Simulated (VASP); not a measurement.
# Ag (Fm-3m) in VASP: single point with PBEsol

Aim: the single point of Ag with PBEsol.

All numbers are computed with VASP 6.6.1; they aren't measurements. Logs are shortened: lines on timing, memory, paths and dates and some standing lists are left out, and cuts for length are marked.

### Step 1. The cell of the first run

The structure is cubic, space group Fm-3m (No. 225). The conventional cell has a = 4.056 Å, b = 4.056 Å, c = 4.056 Å, α = 90.00°, β = 90.00°, γ = 90.00°. Within 3.8 Å of Ag (site symmetry m-3m) lie 12 Ag at 2.87 Å.

### Step 2. Single point, PBEsol

INCAR

```
PREC = Accurate ; ENCUT = 500
EDIFF = 1E-6 ; ISMEAR = 1
SIGMA = 0.1 ; LREAL = False
LASPH = True ; NELM = 120
ALGO = Normal ; ISIF = 2
LWAVE = False ; LCHARG = False
GGA = PS ; NBANDS = 30
GGA_COMPAT = False
```

KPOINTS

```
regular mesh
0
Gamma
  6 6 6
```

POSCAR

```
Ag
1.0
    4.0559359558      0.0000000000      0.0000000000
    0.0000000000      4.0559359558      0.0000000000
    0.0000000000      0.0000000000      4.0559359558
Ag
4
Direct
    0.0000000000      0.0000000000      0.0000000000
    0.0000000000      0.5000000000      0.5000000000
    0.5000000000      0.0000000000      0.5000000000
    0.5000000000      0.5000000000      0.0000000000
```

Potentials or basis: VASP PAW PBE potentials, release 64 (Ag).

Command:

```
> cat potpaw_PBE.64/Ag/POTCAR > POTCAR
> mpirun -np 1 vasp_std > vasp.out
```

OUTCAR:

```text
PREC = Accurate
   ENCUT = 500
   EDIFF = 1E-6
   ISMEAR = 1
   LREAL = False
   LASPH = True
   NELM = 120
   ISIF = 2
   GGA = PS

 ion  position               nearest neighbor table
   1  0.000  0.000  0.000-   2 2.87   3 2.87   4 2.87   2 2.87   3 2.87   2 2.87   4 2.87   2 2.87
                             3 2.87   4 2.87   3 2.87   4 2.87
   2  0.000  0.500  0.500-   1 2.87   3 2.87   4 2.87   1 2.87   4 2.87   1 2.87   3 2.87   1 2.87
                             3 2.87   4 2.87   4 2.87   3 2.87
   3  0.500  0.000  0.500-   1 2.87   2 2.87   4 2.87   1 2.87   4 2.87   2 2.87   4 2.87   4 2.87
                             1 2.87   2 2.87   1 2.87   2 2.87
   4  0.500  0.500  0.000-   1 2.87   2 2.87   3 2.87   2 2.87   3 2.87   1 2.87   3 2.87   3 2.87
                             1 2.87   2 2.87   2 2.87   1 2.87

  LATTYP: Found a simple cubic cell.
 ALAT       =     4.0559359558

  Lattice vectors:

 A1 = (   4.0559359558,   0.0000000000,   0.0000000000)
 A2 = (   0.0000000000,   4.0559359558,   0.0000000000)
 A3 = (   0.0000000000,   0.0000000000,   4.0559359558)

Analysis of symmetry for initial positions (statically):
=====================================================================
 Subroutine PRICEL returns following result:

  LATTYP: Found a face centered cubic cell.
 ALAT       =     4.0559359558

  Lattice vectors:

 A1 = (   2.0279679779,  -2.0279679779,   0.0000000000)
 A2 = (   2.0279679779,   0.0000000000,   2.0279679779)
 A3 = (   0.0000000000,  -2.0279679779,   2.0279679779)

   4 primitive cells build up your supercell.

 Routine SETGRP: Setting up the symmetry group for a
 simple cubic supercell.

 Subroutine GETGRP returns: Found 48 space group operations
 (whereof 48 operations were pure point group operations)
 out of a pool of 48 trial point group operations.

The static configuration has the point symmetry O_h .

Analysis of symmetry for dynamics (positions and initial velocities):
=====================================================================
 Subroutine PRICEL returns following result:

  LATTYP: Found a face centered cubic cell.
 ALAT       =     4.0559359558

  Lattice vectors:

 A1 = (   2.0279679779,  -2.0279679779,   0.0000000000)
 A2 = (   2.0279679779,   0.0000000000,   2.0279679779)
 A3 = (   0.0000000000,  -2.0279679779,   2.0279679779)
[... 99 lines left out ...]
   LSORBIT =      F    spin-orbit coupling
   LASPH  =      T    aspherical Exc in radial PAW
   ENCUT  =  500.0 eV  36.75 Ry    6.06 a.u.   7.39  7.39  7.39*2*pi/ulx,y,z
   NELM   =    120;   NELMIN=  2; NELMDL= -5     # of ELM steps
   EDIFF  = 0.1E-05   stopping-criterion for ELM
   LREAL  =      F    real-space projection
   EDIFFG = 0.1E-04   stopping-criterion for IOM
   NSW    =      0    number of steps for IOM
   IBRION =     -1    ionic relax: 0-MD 1-quasi-New 2-CG
   NFREE  =      0    steps in history (QN), initial steepest desc. (CG)
   ISIF   =      2    stress and relaxation
   ISYM   =      2    0-nonsym 1-usesym 2-fastsym
   POTIM  = 0.5000    time-step for ionic-motion
   TEBEG  =    0.0;   TEEND  =   0.0 temperature during run
   PSTRESS=    0.0 pullay stress
   NELECT =      44.0000    total number of electrons
   NUPDOWN=      -1.0000    fix difference up-down
   EMIN   =  10.00;   EMAX   =-10.00  energy-range for DOS
   EFERMI =   0.00;   METHOD = LEGACY
   ISMEAR =     1;   SIGMA  =   0.10  broadening in eV -4-tet -1-fermi 0-gaus
   EFERMI_NEDOS =   21; number of points for ismear=-14 and -15
   IALGO  =     38    algorithm
   IMIX   =      4    mixing-type and parameters
     AMIX     =   0.40;   BMIX     =  1.00
     AMIX_MAG =   1.60;   BMIX_MAG =  1.00
  volume/ion in A,a.u.               =      16.68       112.57
  Fermi-wavevector in a.u.,A,eV,Ry     =   1.424955  2.692775 27.626605  2.030498
  Thomas-Fermi vector in A             =   2.545391
   LORBIT       =      0    0 simple, 1 ext, 2 COOP (PROOUT), +10 PAW based schemes
   GGA     = PS    functional components
   LHFCALC =     F    Hartree Fock is set to
   AEXX    =    0.0000 exact exchange contribution
   IVDW    =     0    specifies the selected vdW correction
   LEPSILON=     F    determine dielectric tensor
   LRPA    =     F    only Hartree local field effects (RPA)
 non-spin polarized calculation
 Methfessel and Paxton  Order N= 1 SIGMA  =   0.10
  energy-cutoff  :      500.00
  volume of cell :       66.72
 maximum number of plane-waves:      1743
 NGX is ok and might be reduce to    30

 number of electron      43.9999966 magnetization

 Free energy of the ion-electron system (eV)
  ---------------------------------------------------
  ext. energy  EPLUGINS =         0.00000000
  ---------------------------------------------------
  free energy    TOTEN  =       -13.21223557 eV

  energy without entropy =      -13.20748237  energy(sigma->0) =      -13.21065117

 E-fermi :   8.5244     XC(G=0): -12.5431

 val. band max:        8.3468989948   @ k =   0.3333   0.3333   0.0000
 cond. band min:       8.5521889378   @ k =   0.3333   0.3333   0.1667
 fundamental gap:      0.2052899430
 Fermi energy:         8.5243667666

 k-point     1 :       0.0000    0.0000    0.0000
  band No.  band energies     occupation
      1       0.5456      2.00000
      2       1.9697      2.00000
      3       1.9697      2.00000
      4       1.9697      2.00000
      5       2.1226      2.00000
      6       2.1226      2.00000
[... 649 lines left out ...]
     29      23.8076      0.00000
     30      23.8076      0.00000

------------------------ aborting loop because EDIFF is reached ----------------------------------------

  FORCE on cell =-STRESS in cart. coord.  units (eV):
  Direction    XX          YY          ZZ          XY          YZ          ZX
  --------------------------------------------------------------------------------------
  -------------------------------------------------------------------------------------
  Total       -0.0694236     -0.0694236     -0.0694236     -0.0000000     -0.0000000     -0.0000000
  in kB       -1.6670344     -1.6670344     -1.6670344     -0.0000000     -0.0000000     -0.0000000
  external PRESSURE =      -1.6670344 kB  Pullay stress =       0.0000000 kB

 VOLUME and BASIS-vectors are now :
 -----------------------------------------------------------------------------
  energy-cutoff  :      500.00
  volume of cell :       66.72
      direct lattice vectors                 reciprocal lattice vectors
     4.055935956  0.000000000  0.000000000     0.246552217  0.000000000  0.000000000
     0.000000000  4.055935956  0.000000000     0.000000000  0.246552217  0.000000000
     0.000000000  0.000000000  4.055935956     0.000000000  0.000000000  0.246552217

 POSITION                                       TOTAL-FORCE (eV/Angst)
 -----------------------------------------------------------------------------------
      0.00000      0.00000      0.00000         0.000000      0.000000     -0.000000
      0.00000      2.02797      2.02797        -0.000000      0.000000      0.000000
      2.02797      0.00000      2.02797        -0.000000     -0.000000      0.000000
      2.02797      2.02797      0.00000         0.000000     -0.000000     -0.000000
 -----------------------------------------------------------------------------------
    total drift:                                0.000000      0.000000     -0.000000

  FREE ENERGIE OF THE ION-ELECTRON SYSTEM (eV)
  ---------------------------------------------------
  free  energy   TOTEN  =       -13.2122355733 eV

  energy  without entropy=      -13.2074823709  energy(sigma->0) =      -13.21065117
```

OSZICAR:

```text
N       E                     dE             d eps       ncg     rms          rms(c)
DAV:   1     0.296985471310E+03    0.29699E+03   -0.22305E+04  1200   0.142E+03
DAV:   2    -0.787096987815E+01   -0.30486E+03   -0.29097E+03  1266   0.335E+02
DAV:   3    -0.146137346478E+02   -0.67428E+01   -0.67063E+01  1326   0.564E+01
DAV:   4    -0.146432338943E+02   -0.29499E-01   -0.29496E-01  1272   0.367E+00
DAV:   5    -0.146435258531E+02   -0.29196E-03   -0.29195E-03  1338   0.385E-01    0.118E+01
DAV:   6    -0.132713514180E+02    0.13722E+01   -0.39719E+00  1260   0.166E+01    0.700E+00
DAV:   7    -0.132284136455E+02    0.42938E-01   -0.52039E-02  1248   0.154E+00    0.393E+00
DAV:   8    -0.132122142897E+02    0.16199E-01   -0.28757E-03  1272   0.366E-01    0.245E-01
DAV:   9    -0.132122179090E+02   -0.36193E-05   -0.82213E-05  1332   0.652E-02    0.256E-02
DAV:  10    -0.132122360623E+02   -0.18153E-04   -0.83328E-06  1280   0.223E-02    0.570E-03
DAV:  11    -0.132122355733E+02    0.48899E-06   -0.14235E-07   714   0.209E-03
   1 F= -.13212236E+02 E0= -.13210651E+02  d E =-.475320E-02
```

Wall time 33 s (1 thread of Intel Xeon (Emerald Rapids), shared host); peak memory 0.17 GiB.

Results:

| Item | Value |
| --- | --- |
| Free energy | -13.2122 eV |
| Pressure | -0.2 GPa |
| Band gap on the k mesh | zero (bands 22 and 23 overlap by 2.05 eV) |

Levels at points of the mesh, in eV from the Fermi level:
```tsv
k point	band 19	band 20	band 21	band 22	band 23	band 24	band 25	band 26
(0.00, 0.00, 0.00)	-2.70	-2.70	-2.70	1.54	1.54	1.54	6.91	6.91
(0.50, 0.00, 0.00)	-3.36	-3.36	-2.70	-2.70	6.02	6.02	6.02	6.02
(0.50, 0.50, 0.00)	-3.74	-3.74	-0.52	-0.52	-0.52	-0.52	9.43	9.43
(0.50, 0.50, 0.50)	-2.91	-2.91	-0.50	-0.50	-0.50	-0.50	3.72	3.72
```

Caveat: the PAW data sets were made with another functional, which shifts forces and pressure a little.

The gap in the log of VASP goes by the Fermi energy; the results here count the filled bands.